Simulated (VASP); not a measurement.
# GaH (Fd-3m) in VASP: single point with PBE

Aim: the single point of GaH with PBE.

All numbers are computed with VASP 6.6.1; they aren't measurements. Logs are shortened: lines on timing, memory, paths and dates and some standing lists are left out, and cuts for length are marked.

## Step 1: The cell of the first run

It takes space group Fd-3m (No. 227, cubic). The conventional cell has a = 5.853 Å, b = 5.853 Å, c = 5.853 Å, α = 90.00°, β = 90.00°, γ = 90.00°. Ga (site symmetry -43m) has 4 Ga at 2.53 Å and 10 H at 2.53 to 2.93 Å within 3.3 Å. Within 3.3 Å of H (site symmetry -43m) lie 10 Ga at 2.53 to 2.93 Å and 4 H at 2.53 Å.

The cell was generated, and may not be a known phase.

## Step 2: Single point, PBE

Input file INCAR:

```
ALGO = Normal ; EDIFF = 1E-6
ENCUT = 500 ; GGA = PE
GGA_COMPAT = False ; ISIF = 2
ISMEAR = 0 ; LASPH = True
LCHARG = False ; LREAL = False
LWAVE = False ; NBANDS = 22
NELM = 120 ; PREC = Accurate
SIGMA = 0.15
```

Input file KPOINTS:

```
k-points
0
Gamma
  4 4 4
```

Input file POSCAR:

```
GaH
1.0
    0.0000000000      2.9265403696      2.9265403696
    2.9265403696      0.0000000000      2.9265403696
    2.9265403696      2.9265403696      0.0000000000
Ga H
2 2
Direct
    0.5000000000      0.5000000000      0.5000000000
    0.7500000000      0.7500000000      0.7500000000
    0.0000000000      0.0000000000      0.0000000000
    0.2500000000      0.2500000000      0.2500000000
```

Potentials or basis: VASP PAW PBE potentials, release 64 (Ga_d, H).

Command:

```
cat potpaw_PBE.64/Ga_d/POTCAR potpaw_PBE.64/H/POTCAR > POTCAR
mpirun -np 1 vasp_std > vasp.out
```

OUTCAR:

```text
EDIFF = 1E-6
   ENCUT = 500
   GGA = PE
   ISIF = 2
   ISMEAR = 0
   LASPH = True
   LREAL = False
   NELM = 120
   PREC = Accurate

 ion  position               nearest neighbor table
   1  0.500  0.500  0.500-   2 2.53   2 2.53   2 2.53   2 2.53
   2  0.750  0.750  0.750-   1 2.53   1 2.53   1 2.53   1 2.53
   3  0.000  0.000  0.000-
   4  0.250  0.250  0.250-

  LATTYP: Found a face centered cubic cell.
 ALAT       =     5.8530807392

  Lattice vectors:

 A1 = (   0.0000000000,   2.9265403696,   2.9265403696)
 A2 = (   2.9265403696,   0.0000000000,   2.9265403696)
 A3 = (   2.9265403696,   2.9265403696,   0.0000000000)

Analysis of symmetry for initial positions (statically):
=====================================================================
 Subroutine PRICEL returns:
 Original cell was already a primitive cell.

 Routine SETGRP: Setting up the symmetry group for a
 face centered cubic supercell.

 Subroutine GETGRP returns: Found 48 space group operations
 (whereof 24 operations were pure point group operations)
 out of a pool of 48 trial point group operations.

The static configuration has the point symmetry T_d .
 The point group associated with its full space group is O_h .

Analysis of symmetry for dynamics (positions and initial velocities):
=====================================================================
 Subroutine PRICEL returns:
 Original cell was already a primitive cell.

 Routine SETGRP: Setting up the symmetry group for a
 face centered cubic supercell.

 Subroutine GETGRP returns: Found 48 space group operations
 (whereof 24 operations were pure point group operations)
 out of a pool of 48 trial point group operations.

The dynamic configuration has the point symmetry T_d .
 The point group associated with its full space group is O_h .

 Subroutine INISYM returns: Found 48 space group operations
 (whereof 24 operations are pure point group operations),
 and found     1 'primitive' translations

----------------------------------------------------------------------------------------

                                     Primitive cell

  volume of cell :      50.1295

  direct lattice vectors                    reciprocal lattice vectors
     0.000000000  2.926540370  2.926540370    -0.170850197  0.170850197  0.170850197
[... 71 lines left out ...]
   ENCUT  =  500.0 eV  36.75 Ry    6.06 a.u.   7.55  7.55  7.55*2*pi/ulx,y,z
   NELM   =    120;   NELMIN=  2; NELMDL= -5     # of ELM steps
   EDIFF  = 0.1E-05   stopping-criterion for ELM
   LREAL  =      F    real-space projection
   EDIFFG = 0.1E-04   stopping-criterion for IOM
   NSW    =      0    number of steps for IOM
   IBRION =     -1    ionic relax: 0-MD 1-quasi-New 2-CG
   NFREE  =      0    steps in history (QN), initial steepest desc. (CG)
   ISIF   =      2    stress and relaxation
   ISYM   =      2    0-nonsym 1-usesym 2-fastsym
   POTIM  = 0.5000    time-step for ionic-motion
   TEBEG  =    0.0;   TEEND  =   0.0 temperature during run
   PSTRESS=    0.0 pullay stress
   NELECT =      28.0000    total number of electrons
   NUPDOWN=      -1.0000    fix difference up-down
   EMIN   =  10.00;   EMAX   =-10.00  energy-range for DOS
   EFERMI =   0.00;   METHOD = LEGACY
   ISMEAR =     0;   SIGMA  =   0.15  broadening in eV -4-tet -1-fermi 0-gaus
   EFERMI_NEDOS =   21; number of points for ismear=-14 and -15
   IALGO  =     38    algorithm
   IMIX   =      4    mixing-type and parameters
     AMIX     =   0.40;   BMIX     =  1.00
     AMIX_MAG =   1.60;   BMIX_MAG =  1.00
  volume/ion in A,a.u.               =      12.53        84.57
  Fermi-wavevector in a.u.,A,eV,Ry     =   1.348227  2.547779 24.731525  1.817716
  Thomas-Fermi vector in A             =   2.475913
   LORBIT       =      0    0 simple, 1 ext, 2 COOP (PROOUT), +10 PAW based schemes
   GGA     = PE    functional components
   LHFCALC =     F    Hartree Fock is set to
   AEXX    =    0.0000 exact exchange contribution
   IVDW    =     0    specifies the selected vdW correction
   LEPSILON=     F    determine dielectric tensor
   LRPA    =     F    only Hartree local field effects (RPA)
 non-spin polarized calculation
 Gauss-broadening in eV      SIGMA  =   0.15
  energy-cutoff  :      500.00
  volume of cell :       50.13
 maximum number of plane-waves:      1287
   NGX = 15   NGY = 15   NGZ = 15

 number of electron      28.0000033 magnetization

 Free energy of the ion-electron system (eV)
  ---------------------------------------------------
  ext. energy  EPLUGINS =         0.00000000
  ---------------------------------------------------
  free energy    TOTEN  =        -9.19388091 eV

  energy without entropy =       -9.15038263  energy(sigma->0) =       -9.17213177

 E-fermi :   3.1958     XC(G=0): -10.3310

 val. band max:        3.1303770286   @ k =  -0.2500   0.2500   0.0000
 cond. band min:       3.2294440501   @ k =   0.2500   0.0000   0.0000
 fundamental gap:      0.0990670215
 Fermi energy:         3.1958103634

 k-point     1 :       0.0000    0.0000    0.0000
  band No.  band energies     occupation
      1     -11.6845      2.00000
      2     -11.6845      2.00000
      3     -11.6845      2.00000
      4     -11.6383      2.00000
      5     -11.6383      2.00000
      6     -11.3293      2.00000
[... 189 lines left out ...]
     21      16.8572      0.00000
     22      16.8843      0.00000

------------------------ aborting loop because EDIFF is reached ----------------------------------------

  FORCE on cell =-STRESS in cart. coord.  units (eV):
  Direction    XX          YY          ZZ          XY          YZ          ZX
  --------------------------------------------------------------------------------------
  -------------------------------------------------------------------------------------
  Total       -0.0703454     -0.0703454     -0.0703454      0.0000000      0.0000000     -0.0000000
  in kB       -2.2482917     -2.2482917     -2.2482917      0.0000000      0.0000000     -0.0000000
  external PRESSURE =      -2.2482917 kB  Pullay stress =       0.0000000 kB

 VOLUME and BASIS-vectors are now :
 -----------------------------------------------------------------------------
  energy-cutoff  :      500.00
  volume of cell :       50.13
      direct lattice vectors                 reciprocal lattice vectors
     0.000000000  2.926540370  2.926540370    -0.170850197  0.170850197  0.170850197
     2.926540370  0.000000000  2.926540370     0.170850197 -0.170850197  0.170850197
     2.926540370  2.926540370  0.000000000     0.170850197  0.170850197 -0.170850197

 POSITION                                       TOTAL-FORCE (eV/Angst)
 -----------------------------------------------------------------------------------
      2.92654      2.92654      2.92654         0.000000      0.000000      0.000000
      4.38981      4.38981      4.38981        -0.000000     -0.000000     -0.000000
      0.00000      0.00000      0.00000         0.000000     -0.000000     -0.000000
      1.46327      1.46327      1.46327         0.000000     -0.000000     -0.000000
 -----------------------------------------------------------------------------------
    total drift:                                0.000000     -0.000000     -0.000000

  FREE ENERGIE OF THE ION-ELECTRON SYSTEM (eV)
  ---------------------------------------------------
  free  energy   TOTEN  =        -9.1938809107 eV

  energy  without entropy=       -9.1503826307  energy(sigma->0) =       -9.17213177
```

stdout:

```text
POSCAR found type information on POSCAR GaH
 POSCAR found :  2 types and       4 ions
 scaLAPACK will be used
 LDA part: xc-table for (Slater+PW92), standard interpolation
 POSCAR, INCAR and KPOINTS ok, starting setup
 FFT: planning ... GRIDC
 FFT: planning ... GRID_SOFT
 FFT: planning ... GRID
 WAVECAR not read
 entering main loop
```

Run time: 20 s. Hardware: 1 thread of Intel Xeon 8259CL, shared host; peak memory 0.16 GiB.

What came out:

| Quantity | Value |
| --- | --- |
| Free energy | -9.1939 eV |
| Pressure | -0.2 GPa |
| Band gap on the k mesh | zero (bands 14 and 15 overlap by 3.50 eV) |

Caveat: the k points lie up to 0.46 Å⁻¹ apart, too coarse for converged energies and pressures of a metal.

The gap in the log of VASP goes by the Fermi energy; the results here count the filled bands.